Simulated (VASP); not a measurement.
# Lu3F2 (Pn-3m) in VASP: a series of runs

Lu3F2 is run at these levels: PBE; tasks: single point.

All numbers are computed with VASP 6.6.1; they aren't measurements. Logs are shortened: lines on timing, memory, paths and dates and some standing lists are left out, and cuts for length are marked.

### 1 The cell of the first run

The structure is cubic, space group Pn-3m (No. 224). The conventional cell has a = 5.891 Å, b = 5.891 Å, c = 5.891 Å, α = 90.00°, β = 90.00°, γ = 90.00°. Lu (site symmetry -42m) has 4 F at 2.55 Å and 4 Lu at 2.95 Å within 3.4 Å. Within 3.4 Å of F (site symmetry -3m) lie 6 Lu at 2.55 Å.

The cell was generated, and may not be a known phase.

### 2 Single point, PBE

INCAR

```
SYSTEM = Lu3F2
PREC = Accurate
ENCUT = 520
EDIFF = 1E-7
ISMEAR = 0
SIGMA = 0.1
LREAL = .FALSE.
LASPH = .TRUE.
NELM = 100
ALGO = Normal
ISIF = 2
LWAVE = .FALSE.
LCHARG = .FALSE.
GGA = PE
NBANDS = 100
```

KPOINTS

```
regular mesh
0
G
  4 4 4
  0 0 0
```

POSCAR

```
Lu3F2
1.0
    5.8913703500      0.0000000000      0.0000000000
    0.0000000000      5.8913703500      0.0000000000
    0.0000000000      0.0000000000      5.8913703500
Lu F
6 4
Direct
    0.0000000000      0.5000000000      0.5000000000
    0.0000000000      0.5000000000      0.0000000000
    0.5000000000      0.0000000000      0.5000000000
    0.0000000000      0.0000000000      0.5000000000
    0.5000000000      0.0000000000      0.0000000000
    0.5000000000      0.5000000000      0.0000000000
    0.2500000000      0.2500000000      0.2500000000
    0.2500000000      0.7500000000      0.7500000000
    0.7500000000      0.7500000000      0.2500000000
    0.7500000000      0.2500000000      0.7500000000
```

Potentials or basis: VASP PAW PBE potentials, release 64 (Lu, F).

Command:

```console
cat potpaw_PBE.64/Lu/POTCAR potpaw_PBE.64/F/POTCAR > POTCAR
mpirun -np 1 vasp_std > vasp.out
```

OUTCAR:

```text
SYSTEM = Lu3F2
   PREC = Accurate
   ENCUT = 520
   EDIFF = 1E-7
   ISMEAR = 0
   LREAL = .FALSE.
   LASPH = .TRUE.
   NELM = 100
   ISIF = 2
   GGA = PE

 ion  position               nearest neighbor table
   1  0.000  0.500  0.500-   7 2.55   8 2.55   9 2.55  10 2.55   2 2.95   4 2.95   2 2.95   4 2.95

   2  0.000  0.500  0.000-   7 2.55   8 2.55   9 2.55  10 2.55   1 2.95   6 2.95   1 2.95   6 2.95

   3  0.500  0.000  0.500-   7 2.55   8 2.55   9 2.55  10 2.55   4 2.95   5 2.95   5 2.95   4 2.95
[... 7 lines left out ...]
   7  0.250  0.250  0.250-   1 2.55   2 2.55   3 2.55   4 2.55   5 2.55   6 2.55
   8  0.250  0.750  0.750-   1 2.55   2 2.55   3 2.55   4 2.55   5 2.55   6 2.55
   9  0.750  0.750  0.250-   1 2.55   2 2.55   3 2.55   4 2.55   5 2.55   6 2.55
  10  0.750  0.250  0.750-   1 2.55   2 2.55   3 2.55   4 2.55   5 2.55   6 2.55

  LATTYP: Found a simple cubic cell.
 ALAT       =     5.8913703500

  Lattice vectors:

 A1 = (   5.8913703500,   0.0000000000,   0.0000000000)
 A2 = (   0.0000000000,   5.8913703500,   0.0000000000)
 A3 = (   0.0000000000,   0.0000000000,   5.8913703500)

Analysis of symmetry for initial positions (statically):
=====================================================================
 Subroutine PRICEL returns:
 Original cell was already a primitive cell.

 Routine SETGRP: Setting up the symmetry group for a
 simple cubic supercell.

 Subroutine GETGRP returns: Found 48 space group operations
 (whereof 24 operations were pure point group operations)
 out of a pool of 48 trial point group operations.

The static configuration has the point symmetry T_d .
 The point group associated with its full space group is O_h .

Analysis of symmetry for dynamics (positions and initial velocities):
=====================================================================
 Subroutine PRICEL returns:
 Original cell was already a primitive cell.

 Routine SETGRP: Setting up the symmetry group for a
 simple cubic supercell.

 Subroutine GETGRP returns: Found 48 space group operations
 (whereof 24 operations were pure point group operations)
 out of a pool of 48 trial point group operations.

The dynamic configuration has the point symmetry T_d .
 The point group associated with its full space group is O_h .

 Subroutine INISYM returns: Found 48 space group operations
[... 104 lines left out ...]
   ISIF   =      2    stress and relaxation
   ISYM   =      2    0-nonsym 1-usesym 2-fastsym
   POTIM  = 0.5000    time-step for ionic-motion
   TEBEG  =    0.0;   TEEND  =   0.0 temperature during run
   PSTRESS=    0.0 pullay stress
   NELECT =     178.0000    total number of electrons
   NUPDOWN=      -1.0000    fix difference up-down
   EMIN   =  10.00;   EMAX   =-10.00  energy-range for DOS
   EFERMI =   0.00;   METHOD = LEGACY
   ISMEAR =     0;   SIGMA  =   0.10  broadening in eV -4-tet -1-fermi 0-gaus
   EFERMI_NEDOS =   21; number of points for ismear=-14 and -15
   IALGO  =     38    algorithm
   IMIX   =      4    mixing-type and parameters
     AMIX     =   0.40;   BMIX     =  1.00
     AMIX_MAG =   1.60;   BMIX_MAG =  1.00
  volume/ion in A,a.u.               =      20.45       137.99
  Fermi-wavevector in a.u.,A,eV,Ry     =   1.563142  2.953911 33.244662  2.443414
  Thomas-Fermi vector in A             =   2.665957
   LORBIT       =      0    0 simple, 1 ext, 2 COOP (PROOUT), +10 PAW based schemes
   GGA     = PE    functional components
   LHFCALC =     F    Hartree Fock is set to
   AEXX    =    0.0000 exact exchange contribution
   IVDW    =     0    specifies the selected vdW correction
   LEPSILON=     F    determine dielectric tensor
   LRPA    =     F    only Hartree local field effects (RPA)
 non-spin polarized calculation
 Gauss-broadening in eV      SIGMA  =   0.10
  energy-cutoff  :      520.00
  volume of cell :      204.48
 maximum number of plane-waves:      5528
 NGX is ok and might be reduce to    48

 number of electron     177.9999895 magnetization

 Free energy of the ion-electron system (eV)
  ---------------------------------------------------
  ext. energy  EPLUGINS =         0.00000000
  ---------------------------------------------------
  free energy    TOTEN  =       -44.25558677 eV

  energy without entropy =      -44.21771687  energy(sigma->0) =      -44.23665182

 E-fermi :   3.1282     XC(G=0): -10.4920

 val. band max:        3.1229720704   @ k =   0.5000   0.2500   0.2500
 cond. band min:       3.1462804632   @ k =   0.0000   0.0000   0.0000
 fundamental gap:      0.0233083928
 Fermi energy:         3.1282090933

 k-point     1 :       0.0000    0.0000    0.0000
  band No.  band energies     occupation
      1     -53.6938      2.00000
      2     -53.6545      2.00000
      3     -53.6545      2.00000
      4     -53.5801      2.00000
      5     -53.5801      2.00000
      6     -53.5446      2.00000
[... 1019 lines left out ...]
     99       5.5905      0.00000
    100       5.5920      0.00000

------------------------ aborting loop because EDIFF is reached ----------------------------------------

  FORCE on cell =-STRESS in cart. coord.  units (eV):
  Direction    XX          YY          ZZ          XY          YZ          ZX
  --------------------------------------------------------------------------------------
  -------------------------------------------------------------------------------------
  Total        7.2517350      7.2517350      7.2517350     -0.0000000      0.0000000     -0.0000000
  in kB       56.8203011     56.8203011     56.8203011     -0.0000000      0.0000000     -0.0000000
  external PRESSURE =      56.8203011 kB  Pullay stress =       0.0000000 kB

 VOLUME and BASIS-vectors are now :
 -----------------------------------------------------------------------------
  energy-cutoff  :      520.00
  volume of cell :      204.48
      direct lattice vectors                 reciprocal lattice vectors
     5.891370350  0.000000000  0.000000000     0.169739796  0.000000000  0.000000000
     0.000000000  5.891370350  0.000000000     0.000000000  0.169739796  0.000000000
     0.000000000  0.000000000  5.891370350     0.000000000  0.000000000  0.169739796

 POSITION                                       TOTAL-FORCE (eV/Angst)
 -----------------------------------------------------------------------------------
      0.00000      2.94569      2.94569         0.000000     -0.000000     -0.000000
      0.00000      2.94569      0.00000        -0.000000     -0.000000      0.000000
      2.94569      0.00000      2.94569         0.000000      0.000000      0.000000
      0.00000      0.00000      2.94569        -0.000000      0.000000     -0.000000
      2.94569      0.00000      0.00000        -0.000000      0.000000     -0.000000
      2.94569      2.94569      0.00000        -0.000000     -0.000000      0.000000
      1.47284      1.47284      1.47284        -0.000000     -0.000000     -0.000000
      1.47284      4.41853      4.41853        -0.000000     -0.000000     -0.000000
      4.41853      4.41853      1.47284        -0.000000     -0.000000     -0.000000
      4.41853      1.47284      4.41853        -0.000000     -0.000000     -0.000000
 -----------------------------------------------------------------------------------
    total drift:                                0.000000      0.000000      0.000000

  FREE ENERGIE OF THE ION-ELECTRON SYSTEM (eV)
  ---------------------------------------------------
  free  energy   TOTEN  =       -44.2555867748 eV

  energy  without entropy=      -44.2177168739  energy(sigma->0) =      -44.23665182
```

Wall time 2.5 min (1 thread of Intel Xeon 6975P-C (Granite Rapids), shared host); peak memory 0.39 GiB.

What came out:

- Free energy: -44.2556 eV
- Pressure: 5.7 GPa
- Band gap on the k mesh: zero (bands 89 and 90 overlap by 1.15 eV)

Levels at points of the mesh, in eV from the Fermi level:
```tsv
k point	band 86	band 87	band 88	band 89	band 90	band 91	band 92	band 93	band 94	band 95
(0.00, 0.00, 0.00)	-1.38	-1.00	-1.00	-0.52	-0.52	-0.27	0.02	0.33	1.57	1.57
(0.50, 0.00, 0.00)	-1.02	-0.71	-0.71	-0.57	-0.57	0.59	0.59	1.60	1.60	1.64
(0.50, 0.50, 0.00)	-1.30	-0.27	-0.27	0.58	0.58	1.29	1.29	1.38	1.38	1.73
(0.50, 0.50, 0.50)	-0.82	0.35	0.35	0.35	1.00	1.16	1.16	1.16	1.61	1.61
```

Caveat: the cell stands under pressure; spin-orbit coupling is left out, which moves the levels of the heavy elements.

### 3 Single point, PBE

This run uses another cell than the first one, of 22.93 Å³/atom.

INCAR

```
SYSTEM = Lu3F2
ALGO = Normal
EDIFF = 1E-6
ENCUT = 520
GGA = PE
ISIF = 2
ISMEAR = 0
LASPH = .TRUE.
LCHARG = .TRUE.
LELF = .TRUE.
LREAL = .FALSE.
LVHAR = .TRUE.
LWAVE = .FALSE.
NBANDS = 100
NELM = 100
PREC = Accurate
SIGMA = 0.1
```

KPOINTS

```
k-points
0
G
  4 4 4
  0 0 0
```

POSCAR: that of step 2 with these lines changed.

```diff
@@ -2,5 +2,5 @@
 1.0
-    5.8913703500      0.0000000000      0.0000000000
-    0.0000000000      5.8913703500      0.0000000000
-    0.0000000000      0.0000000000      5.8913703500
+    6.1205747275      0.0000000000      0.0000000000
+    0.0000000000      6.1205747275      0.0000000000
+    0.0000000000      0.0000000000      6.1205747275
 Lu F
```

Potentials or basis: VASP PAW PBE potentials, release 64 (Lu, F).

Command:

```console
cat potpaw_PBE.64/Lu/POTCAR potpaw_PBE.64/F/POTCAR > POTCAR
mpirun -np 1 vasp_std > vasp.out
```

Wall time 2.7 min (1 thread of Intel Xeon 6975P-C (Granite Rapids), shared host); peak memory 0.41 GiB.

It converged, with:

```
Free energy            : -44.6844 eV
Pressure               : 0.2 GPa
Band gap on the k mesh : zero (bands 89 and 90 overlap by 1.19 eV)
```

Levels at points of the mesh, in eV from the Fermi level:
```tsv
k point	band 87	band 88	band 89	band 90	band 91	band 92	band 93	band 94
(0.00, 0.00, 0.00)	-0.84	-0.84	-0.68	-0.68	-0.13	0.22	0.39	1.48
(0.50, 0.00, 0.00)	-0.64	-0.64	-0.43	-0.43	0.66	0.66	1.48	1.48
(0.50, 0.50, 0.00)	-0.15	-0.15	0.51	0.51	1.18	1.18	1.21	1.21
(0.50, 0.50, 0.50)	-0.13	-0.13	-0.13	0.94	1.05	1.05	1.05	1.58
```

Caveat: spin-orbit coupling is left out, which moves the levels of the heavy elements.

### 4 Single point, PBE

This run uses another cell than the first one, of 22.75 Å³/atom.

INCAR

```
SYSTEM = Lu3F2
PREC = Accurate
ENCUT = 520
EDIFF = 1E-6
ISMEAR = 0
SIGMA = 0.1
LREAL = .False.
LASPH = .True.
NELM = 60
ALGO = Normal
ISIF = 2
LWAVE = .False.
LCHARG = .False.
GGA = PE
NBANDS = 100
```

KPOINTS

```
regular mesh
0
Gamma
  6 6 6
  0 0 0
```

POSCAR: that of step 3 with these lines changed.

```diff
@@ -2,5 +2,5 @@
 1.0
-    6.1205747275      0.0000000000      0.0000000000
-    0.0000000000      6.1205747275      0.0000000000
-    0.0000000000      0.0000000000      6.1205747275
+    6.1043419971      0.0000000000      0.0000000000
+    0.0000000000      6.1043419971      0.0000000000
+    0.0000000000      0.0000000000      6.1043419971
 Lu F
```

Command:

```console
cat potpaw_PBE.64/Lu/POTCAR potpaw_PBE.64/F/POTCAR > POTCAR
mpirun -np 1 vasp_std > vasp.out
```

Wall time 5 min (1 thread of Intel Xeon 6975P-C (Granite Rapids), shared host); peak memory 0.5 GiB.

Results (log left out):

```
Free energy            : -44.7564 eV
Pressure               : 0.1 GPa
Band gap on the k mesh : zero (bands 89 and 90 overlap by 1.19 eV)
```

Levels at points of the mesh, in eV from the Fermi level:
```csv
k point,band 86,band 87,band 88,band 89,band 90,band 91,band 92,band 93
"(0.00, 0.00, 0.00)",-1.15,-0.87,-0.87,-0.69,-0.69,-0.16,0.20,0.38
"(0.50, 0.00, 0.00)",-0.86,-0.66,-0.66,-0.45,-0.45,0.65,0.65,1.48
"(0.50, 0.50, 0.00)",-1.24,-0.17,-0.17,0.51,0.51,1.18,1.18,1.20
"(0.50, 0.50, 0.50)",-0.83,-0.11,-0.11,-0.11,0.94,1.04,1.04,1.04
```

Caveat: spin-orbit coupling is left out, which moves the levels of the heavy elements.

### 5 Summary

```tsv
cell	k mesh	gap on the mesh (eV)	pressure (GPa)
a = 5.891 Å, 10 atoms	4 × 4 × 4	none	5.7
a = 6.121 Å, 10 atoms	4 × 4 × 4	none	0.2
a = 6.104 Å, 10 atoms	6 × 6 × 6	none	0.1
```

Alike in all rows: task single point; level PBE; potentials or basis VASP PAW PBE potentials, release 64 (Lu, F); no spin polarisation; cutoff (eV) 520; smearing gaussian 0.1 eV.

Caveats: spin-orbit coupling is left out, which moves the levels of the heavy elements; the cell stands under pressure (at least some runs).

Total energies depend on the potentials used, so only differences within one code and one set of settings carry meaning.

The gap in the log of VASP goes by the Fermi energy; the results here count the filled bands.